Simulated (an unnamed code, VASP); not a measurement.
## One calculation of In3BiP2, two programs

The input POSCAR:

```
In3BiP2
1.0
    4.2719600850      0.0000000000      0.0000000000
   -2.1359800425      3.6996259575      0.0000000000
    0.0000000000      0.0000000000     10.5760731517
P Bi In
2 1 3
Direct
    0.0000000000      0.0000000000      0.0141160659
    0.3333333333      0.6666666667      0.3227007593
    0.6666666667      0.3333333333      0.6608518947
    0.3333333333      0.6666666667      0.0836200780
    0.6666666667      0.3333333333      0.3903174832
    0.0000000000      0.0000000000      0.7783937190
```

INCAR.step1

```
SYSTEM = In3BiP2
  PREC = Accurate
  ENCUT = 520
  ISMEAR = -1
  SIGMA = 0.02
  LREAL = .FALSE.
  LASPH = .TRUE.
  NELM = 100
  NBANDS = 41
  GGA = PE
  ALGO = Normal
  EDIFF = 1E-4
  LWAVE = .TRUE.
  LCHARG = .FALSE.
```

Contents of INCAR.step2:

```
SYSTEM = In3BiP2
  PREC = Accurate
  ENCUT = 520
  EDIFF = 1E-7
  ISMEAR = -1
  SIGMA = 0.02
  LREAL = .FALSE.
  LASPH = .TRUE.
  NELM = 100
  ALGO = Normal
  ISIF = 2
  LWAVE = .FALSE.
  LCHARG = .FALSE.
  METAGGA = R2SCAN
  LMIXTAU = .TRUE.
  NBANDS = 41
  ISTART = 1
```

KPOINTS

```
regular mesh
0
G
  6 6 2
  0 0 0
```

Input for the unnamed code:

```yaml
crystal:
  lattice:
    - [4.271960085, 0.0, 0.0]
    - [-2.1359800425, 3.6996259575, 0.0]
    - [0.0, 0.0, 10.5760731517]
  atoms:
    - { symbol: P, position: [0.0, 0.0, 0.0141160659] }
    - { symbol: P, position: [0.3333333333, 0.6666666667, 0.3227007593] }
    - { symbol: Bi, position: [0.6666666667, 0.3333333333, 0.6608518947] }
    - { symbol: In, position: [0.3333333333, 0.6666666667, 0.083620078] }
    - { symbol: In, position: [0.6666666667, 0.3333333333, 0.3903174832] }
    - { symbol: In, position: [0.0, 0.0, 0.778393719] }
kpoints:
  mp_grid: { grid: [6, 6, 2] }
hamiltonian:
  xc: r2scan
scf:
  occupations: { method: fermi_dirac, width: 0.02 }
  n_extra_bands: 5
output:
  forces: true
  stress: true
  eigenvalues: true
```

Alike in both runs: task single point; functional r2SCAN; k mesh 6 × 6 × 2; occupations fermi-dirac, width 0.02 eV; no spin polarisation.

```csv
,VASP,unnamed code
version,VASP 6.6.1,unnamed code
potentials or method,"VASP PAW PBE potentials, release 64 (P, Bi_d, In_d)","plane waves, PAW"
plane-wave cutoff (eV),520,500
valence electrons in the cell,64,64
```

|  | VASP | unnamed code | unnamed code less VASP |
| --- | --- | --- | --- |
| pressure (GPa) | 3.8 | 3.8 | +0.07 |
| rms of the force components (eV/Å) | 0.060 | 0.060 | +0.0005 |

VASP's potentials were made for PBE, not for r2SCAN. Atom by atom the forces differ by 0.005 eV/Å (rms over components).

Neither program's run includes spin-orbit coupling.

Cost of the runs:

|  | unnamed code | VASP |
| --- | --- | --- |
| wall time | 10 s | not given |
| run on | 2 threads | 1 core |
| processor | Arm Neoverse V1 | Intel Xeon 6975P-C (Granite Rapids) |
| launch command | `dft run input.yaml --threads 2 --pin off --max-ram 3686MiB --backend cpu --events-out ev --progress --plain --runs-dir out` | `mpirun -np 1 vasp_std > vasp.out` |

Each time is that of a single run on a shared host, so it is rough. A run may also have computed things that aren't shown. The unnamed code was a development build. These times show the scale of the cost.
